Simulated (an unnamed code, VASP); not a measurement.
## Two plane-wave programs on In2GaAs3

```
CELL_PARAMETERS angstrom
-4.19519 -4.19519 0.00000
-4.19519 4.19519 0.00000
2.09759 2.09759 -8.95857
ATOMIC_POSITIONS crystal
In 0.16281 0.50000 0.32561
In 0.66281 0.00000 0.32561
In 0.83719 0.50000 0.67439
In 0.33719 0.00000 0.67439
Ga 0.50000 0.50000 0.00000
Ga 0.00000 0.00000 0.00000
As 0.00000 0.25000 0.50000
As 0.50000 0.75000 0.50000
As 0.17502 0.75000 0.85004
As 0.67502 0.25000 0.85004
As 0.82498 0.75000 0.14996
As 0.32498 0.25000 0.14996
```

Alike in both runs: functional PBEsol; k mesh 6 × 6 × 6; occupations gaussian, width 0.1 eV; no spin polarisation.

The unnamed code relaxed the structure, and its values are those at the end. VASP's run is a single point on that final structure, the one shown.

|  | VASP | unnamed code |
| --- | --- | --- |
| version | VASP 6.6.1 | unnamed code |
| potentials or method | VASP PAW PBE potentials, release 64 (In_d, Ga_d, As) | scalar-relativistic, plane waves, PAW |
| plane-wave cutoff (eV) | 500 | 420 |
| valence electrons in the cell | 108 | 168 |

|  | VASP | unnamed code | unnamed code less VASP |
| --- | --- | --- | --- |
| gap on the k mesh at the Fermi level (eV) | none | none | - |
| pressure (GPa) | 0.1 | 0.0 | -0.11 |

VASP's potentials were made for PBE, not for PBEsol. A gap of «none» marks a metal or a gap that the smearing closes. With one functional, cell and mesh, what is left measures potentials, basis and numerics. VASP's potentials hold 108 valence electrons a cell and the unnamed code's 168, so a difference there can come from the potentials and not from the codes.

Run times:

|  | unnamed code | VASP |
| --- | --- | --- |
| wall time | 83 s | not given |
| run on | 2 threads | 1 core |
| processor | Intel Xeon 6975P-C (Granite Rapids) | virtual AMD Turin |
| launch command | `dft run input.yaml --threads 2 --pin off --max-ram 5120MiB --backend cpu --events-out ev --progress --plain --runs-dir out` | `mpirun -np 1 vasp_std > vasp.out` |

Each time is that of a single run on a host shared with other jobs, which can slow it. The unnamed code's time covers its whole relaxation, of 2 steps. The unnamed code was a development build. These times show the scale of the cost.
